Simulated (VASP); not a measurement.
# Sn (Fd-3m) in VASP: a series of runs

The runs below take Sn through relaxation of cell and atoms, single point, with PBE+D3(BJ), RPBE, PBEsol.

All numbers are computed with VASP 6.6.1; they aren't measurements. Logs are shortened: lines on timing, memory, paths and dates and some standing lists are left out, and cuts for length are marked.

**1. The cell of the first run**

It takes space group Fd-3m (No. 227, cubic). Conventional cell: a = 6.467 Å, b = 6.467 Å, c = 6.467 Å, α = 90.00°, β = 90.00°, γ = 90.00°. Within 3.7 Å of Sn (site symmetry -43m) lie 4 Sn at 2.80 Å.

This isn't the form of Sn at room conditions, which is tetragonal (white tin).

**2. Relaxation of cell and atoms, PBE+D3(BJ)**

Input file INCAR:

```
  ALGO = Normal
  EDIFF = 1E-7
  EDIFFG = -0.03
  ENCUT = 500
  GGA = PE
  GGA_COMPAT = F
  IBRION = 2
  ISIF = 3
  ISMEAR = 0
  IVDW = 12
  LASPH = T
  LCHARG = F
  LREAL = F
  LWAVE = F
  NELM = 120
  NELMIN = 4
  NSW = 60
  PREC = Accurate
  SIGMA = 0.1
```

Input file KPOINTS:

```
k-points
0
Gamma
  7 7 7
```

Input file POSCAR:

```
Sn
1.0
    0.0000000000      3.2333430000      3.2333430000
    3.2333430000      0.0000000000      3.2333430000
    3.2333430000      3.2333430000      0.0000000000
Sn
2
Direct
    0.0000000000      0.0000000000      0.0000000000
    0.2500000000      0.2500000000      0.2500000000
```

Potentials or basis: VASP PAW PBE potentials, release 64 (Sn_d).

Started as:

```sh
> cat potpaw_PBE.64/Sn_d/POTCAR > POTCAR
> mpirun -np 1 vasp_std > vasp.out
```

OUTCAR:

```text
EDIFF = 1E-7
   EDIFFG = -0.03
   ENCUT = 500
   GGA = PE
   IBRION = 2
   ISIF = 3
   ISMEAR = 0
   IVDW = 12
   LASPH = T
   LREAL = F
   NELM = 120
   NELMIN = 4
   NSW = 60
   PREC = Accurate
 IVDW          = 12

 ion  position               nearest neighbor table
   1  0.000  0.000  0.000-   2 2.80   2 2.80   2 2.80   2 2.80
   2  0.250  0.250  0.250-   1 2.80   1 2.80   1 2.80   1 2.80

  LATTYP: Found a face centered cubic cell.
 ALAT       =     6.4666860000

  Lattice vectors:

 A1 = (   0.0000000000,   3.2333430000,   3.2333430000)
 A2 = (   3.2333430000,   0.0000000000,   3.2333430000)
 A3 = (   3.2333430000,   3.2333430000,   0.0000000000)

Analysis of symmetry for initial positions (statically):
=====================================================================
 Subroutine PRICEL returns:
 Original cell was already a primitive cell.

 Routine SETGRP: Setting up the symmetry group for a
 face centered cubic supercell.

 Subroutine GETGRP returns: Found 48 space group operations
 (whereof 24 operations were pure point group operations)
 out of a pool of 48 trial point group operations.

The static configuration has the point symmetry T_d .
 The point group associated with its full space group is O_h .

Analysis of symmetry for dynamics (positions and initial velocities):
=====================================================================
 Subroutine PRICEL returns:
 Original cell was already a primitive cell.

 Routine SETGRP: Setting up the symmetry group for a
 face centered cubic supercell.

 Subroutine GETGRP returns: Found 48 space group operations
 (whereof 24 operations were pure point group operations)
 out of a pool of 48 trial point group operations.

The dynamic configuration has the point symmetry T_d .
 The point group associated with its full space group is O_h .

 Subroutine INISYM returns: Found 48 space group operations
 (whereof 24 operations are pure point group operations),
 and found     1 'primitive' translations

----------------------------------------------------------------------------------------

                                     Primitive cell

  volume of cell :      67.6060

  direct lattice vectors                    reciprocal lattice vectors
     0.000000000  3.233343000  3.233343000    -0.154638713  0.154638713  0.154638713
     3.233343000  0.000000000  3.233343000     0.154638713 -0.154638713  0.154638713
     3.233343000  3.233343000  0.000000000     0.154638713  0.154638713 -0.154638713

  length of vectors
     4.572637522  4.572637522  4.572637522     0.267842108  0.267842108  0.267842108

  position of ions in fractional coordinates (direct lattice)
     0.000000000  0.000000000  0.000000000
     0.250000000  0.250000000  0.250000000

  ion indices of the primitive-cell ions
   primitive index   ion index
                 1           1
                 2           2

----------------------------------------------------------------------------------------

 KPOINTS: k-points

Automatic generation of k-mesh.
 Grid dimensions read from file:
 generate k-points for:    7    7    7

 Generating k-lattice:

  Cartesian coordinates                     Fractional coordinates (reciprocal lattice)
    -0.022091245  0.022091245  0.022091245     0.142857143  0.000000000  0.000000000
     0.022091245 -0.022091245  0.022091245     0.000000000  0.142857143  0.000000000
     0.022091245  0.022091245 -0.022091245     0.000000000  0.000000000  0.142857143

  Length of vectors
     0.038263158  0.038263158  0.038263158

  Shift w.r.t. Gamma in fractional coordinates (k-lattice)
     0.000000000  0.000000000  0.000000000

 Subroutine IBZKPT returns following result:
 ===========================================

 Found     20 irreducible k-points:

 Following reciprocal coordinates:
            Coordinates               Weight
  0.000000  0.000000  0.000000      1.000000
  0.142857  0.000000  0.000000      8.000000
  0.285714  0.000000  0.000000      8.000000
  0.428571  0.000000  0.000000      8.000000
  0.142857  0.142857  0.000000      6.000000
  0.285714  0.142857  0.000000     24.000000
[... 12 lines left out ...]
 -0.428571  0.428571  0.142857     24.000000
 -0.285714  0.428571  0.142857     24.000000
   k-points           NKPTS =     20   k-points in BZ     NKDIM =     20   number of bands    NBANDS=     18
   number of dos      NEDOS =    301   number of ions     NIONS =      2
   total plane-waves  NPLWV =  46656
   dimension x,y,z NGX =    36 NGY =   36 NGZ =   36
   dimension x,y,z NGXF=    72 NGYF=   72 NGZF=   72
   ions per type =               2
   NGX,Y,Z   is equivalent  to a cutoff of  13.09, 13.09, 13.09 a.u.
   NGXF,Y,Z  is equivalent  to a cutoff of  26.18, 26.18, 26.18 a.u.
 SYSTEM =  unknown system
   PREC   = accura    normal or accurate (medium, high low for compatibility)
   ISTART =      0    job   : 0-new  1-cont  2-samecut
   ICHARG =      2    charge: 1-file 2-atom 10-const
   ISPIN  =      1    spin polarized calculation?
   LNONCOLLINEAR =      F non collinear calculations
   LSORBIT =      F    spin-orbit coupling
   LASPH  =      T    aspherical Exc in radial PAW
   ENCUT  =  500.0 eV  36.75 Ry    6.06 a.u.   8.34  8.34  8.34*2*pi/ulx,y,z
   NELM   =    120;   NELMIN=  4; NELMDL= -5     # of ELM steps
   EDIFF  = 0.1E-06   stopping-criterion for ELM
   LREAL  =      F    real-space projection
   EDIFFG = -.3E-01   stopping-criterion for IOM
   NSW    =     60    number of steps for IOM
   IBRION =      2    ionic relax: 0-MD 1-quasi-New 2-CG
   NFREE  =      1    steps in history (QN), initial steepest desc. (CG)
   ISIF   =      3    stress and relaxation
   ISYM   =      2    0-nonsym 1-usesym 2-fastsym
   POTIM  = 0.5000    time-step for ionic-motion
   TEBEG  =    0.0;   TEEND  =   0.0 temperature during run
   PSTRESS=    0.0 pullay stress
   NELECT =      28.0000    total number of electrons
   NUPDOWN=      -1.0000    fix difference up-down
   EMIN   =  10.00;   EMAX   =-10.00  energy-range for DOS
   EFERMI =   0.00;   METHOD = LEGACY
   ISMEAR =     0;   SIGMA  =   0.10  broadening in eV -4-tet -1-fermi 0-gaus
   EFERMI_NEDOS =   21; number of points for ismear=-14 and -15
   IALGO  =     38    algorithm
   IMIX   =      4    mixing-type and parameters
     AMIX     =   0.40;   BMIX     =  1.00
     AMIX_MAG =   1.60;   BMIX_MAG =  1.00
  volume/ion in A,a.u.               =      33.80       228.11
  Fermi-wavevector in a.u.,A,eV,Ry     =   1.220298  2.306028 20.260790  1.489126
  Thomas-Fermi vector in A             =   2.355520
   LORBIT       =      0    0 simple, 1 ext, 2 COOP (PROOUT), +10 PAW based schemes
   GGA     = PE    functional components
   LHFCALC =     F    Hartree Fock is set to
   AEXX    =    0.0000 exact exchange contribution
   IVDW    =    12    specifies the selected vdW correction
   LEPSILON=     F    determine dielectric tensor
   LRPA    =     F    only Hartree local field effects (RPA)
 conjugate gradient relaxation of ions
 non-spin polarized calculation
 Gauss-broadening in eV      SIGMA  =   0.10
  energy-cutoff  :      500.00
  volume of cell :       67.61
 maximum number of plane-waves:      1759
 NGX is ok and might be reduce to    36

--------------------------------------- Ionic step        1  -------------------------------------------

 number of electron      28.0000008 magnetization

 Free energy of the ion-electron system (eV)
  ---------------------------------------------------
  ext. energy  EPLUGINS =         0.00000000
  ---------------------------------------------------
  free energy    TOTEN  =        -7.61072108 eV

  energy without entropy =       -7.60955014  energy(sigma->0) =       -7.61013561

------------------------ aborting loop because EDIFF is reached ----------------------------------------

 Edisp (eV)   -0.62177

 E8    (eV) :    -0.3013

  FORCE on cell =-STRESS in cart. coord.  units (eV):
  Direction    XX          YY          ZZ          XY          YZ          ZX
  --------------------------------------------------------------------------------------
  -------------------------------------------------------------------------------------
  Total       0.90489     0.90489     0.90489    -0.00000    -0.00000    -0.00000
  in kB      21.44466    21.44466    21.44466    -0.00000    -0.00000    -0.00000
  external pressure =       21.44 kB  Pullay stress =        0.00 kB

 VOLUME and BASIS-vectors are now :
 -----------------------------------------------------------------------------
  energy-cutoff  :      500.00
  volume of cell :       67.61
      direct lattice vectors                 reciprocal lattice vectors
     0.000000000  3.233343000  3.233343000    -0.154638713  0.154638713  0.154638713
     3.233343000  0.000000000  3.233343000     0.154638713 -0.154638713  0.154638713
     3.233343000  3.233343000  0.000000000     0.154638713  0.154638713 -0.154638713

 POSITION                                       TOTAL-FORCE (eV/Angst)
 -----------------------------------------------------------------------------------
      0.00000      0.00000      0.00000         0.000000      0.000000      0.000000
      1.61667      1.61667      1.61667        -0.000000     -0.000000     -0.000000
 -----------------------------------------------------------------------------------
    total drift:                                0.000000      0.000000      0.000000
[... 25 lines left out ...]
 VOLUME and BASIS-vectors are now :
 -----------------------------------------------------------------------------
  energy-cutoff  :      500.00
  volume of cell :       72.13
      direct lattice vectors                 reciprocal lattice vectors
    -0.000000000  3.303917353  3.303917353    -0.151335505  0.151335505  0.151335505
     3.303917353 -0.000000000  3.303917353     0.151335505 -0.151335505  0.151335505
     3.303917353  3.303917353  0.000000000     0.151335505  0.151335505 -0.151335505

 POSITION                                       TOTAL-FORCE (eV/Angst)
 -----------------------------------------------------------------------------------
     -0.00000      3.30392      3.30392        -0.000000     -0.000000      0.000000
      1.65196      1.65196      1.65196         0.000000      0.000000     -0.000000
 -----------------------------------------------------------------------------------
    total drift:                               -0.000000     -0.000000      0.000000

  FREE ENERGIE OF THE ION-ELECTRON SYSTEM (eV)
  ---------------------------------------------------
  free  energy   TOTEN  =        -8.2513919903 eV

  energy  without entropy=       -8.2496754818  energy(sigma->0) =       -8.25053374

--------------------------------------- Ionic step        3  -------------------------------------------

 number of electron      27.9999985 magnetization

 Free energy of the ion-electron system (eV)
  ---------------------------------------------------
  ext. energy  EPLUGINS =         0.00000000
  ---------------------------------------------------
  free energy    TOTEN  =        -7.66398865 eV

  energy without entropy =       -7.66263959  energy(sigma->0) =       -7.66331412

 E-fermi :   5.1663     XC(G=0):  -8.7087

 val. band max:        5.0091740682   @ k =   0.1429   0.0000   0.0000
 cond. band min:       5.2088001143   @ k =   0.4286   0.0000   0.0000
 fundamental gap:      0.1996260461
 Fermi energy:         5.1663213059

 k-point     1 :       0.0000    0.0000    0.0000
  band No.  band energies     occupation
      1     -16.3580      2.00000
      2     -16.3580      2.00000
      3     -16.3580      2.00000
      4     -16.3035      2.00000
      5     -16.3035      2.00000
      6     -16.0239      2.00000
[... 10 lines left out ...]
     17       7.4088      0.00000
     18       7.4088      0.00000

 k-point     2 :       0.1429    0.0000    0.0000
  band No.  band energies     occupation
      1     -16.3697      2.00000
      2     -16.3697      2.00000
      3     -16.3535      2.00000
      4     -16.2868      2.00000
      5     -16.2868      2.00000
      6     -16.0485      2.00000
[... 10 lines left out ...]
     17       7.8390      0.00000
     18       8.2284      0.00000
[... 393 lines left out ...]
 VOLUME and BASIS-vectors are now :
 -----------------------------------------------------------------------------
  energy-cutoff  :      500.00
  volume of cell :       70.94
      direct lattice vectors                 reciprocal lattice vectors
    -0.000000000  3.285695374  3.285695374    -0.152174789  0.152174789  0.152174789
     3.285695374 -0.000000000  3.285695374     0.152174789 -0.152174789  0.152174789
     3.285695374  3.285695374  0.000000000     0.152174789  0.152174789 -0.152174789

 POSITION                                       TOTAL-FORCE (eV/Angst)
 -----------------------------------------------------------------------------------
      0.00000      0.00000      0.00000        -0.000000     -0.000000     -0.000000
      1.64285      1.64285      1.64285         0.000000      0.000000      0.000000
 -----------------------------------------------------------------------------------
    total drift:                                0.000000      0.000000      0.000000

  FREE ENERGIE OF THE ION-ELECTRON SYSTEM (eV)
  ---------------------------------------------------
  free  energy   TOTEN  =        -8.2537053109 eV

  energy  without entropy=       -8.2523562499  energy(sigma->0) =       -8.25303078

 reached required accuracy - stopping structural energy minimisation
```

Run time: 1.9 min. Hardware: 1 thread of Intel Xeon (Emerald Rapids), shared host; peak memory 0.21 GiB.

What came out:

```yaml
Free_energy: -8.2537 eV
Relaxed_volume: 35.47 Å³/atom
Relaxed_cell: a = 4.647 Å, b = 4.647 Å, c = 4.647 Å, α = 60.00°, β = 60.00°, γ = 60.00°
Space_group_after_relaxing_to_0.1_Å: Fd-3m (No. 227)
Energy_gained_by_relaxing: 10.6 meV/atom
Ionic_steps: 3
Pressure_after_relaxing: 0.0 GPa
Band_gap_on_the_k_mesh: zero (bands 14 and 15 overlap by 0.13 eV)
Dispersion_energy_per_atom: -0.295 eV
```

The path:
| step | energy change (eV) | largest force (eV/Å) | pressure (GPa) | volume (Å³) |
| --- | --- | --- | --- | --- |
| 1 | 0.0000 | 0.0000 | 2.14 | 67.61 |
| 2 | -0.0189 | 0.0000 | -0.60 | 72.13 |
| 3 | -0.0212 | 0.0000 | -0.01 | 70.94 |

Final structure:
```
Sn
1.0
     0.00000    3.28570    3.28570
     3.28570    0.00000    3.28570
     3.28570    3.28570    0.00000
Sn
2
Direct
  0.00000 0.00000 0.00000
  0.25000 0.25000 0.25000
```

Caveat: spin-orbit coupling is left out, which moves the levels of the heavy elements. Zero-point motion and thermal expansion aren't in these numbers.

(Continued in part 2 of 2.)

The gap in the log of VASP goes by the Fermi energy; the results here count the filled bands.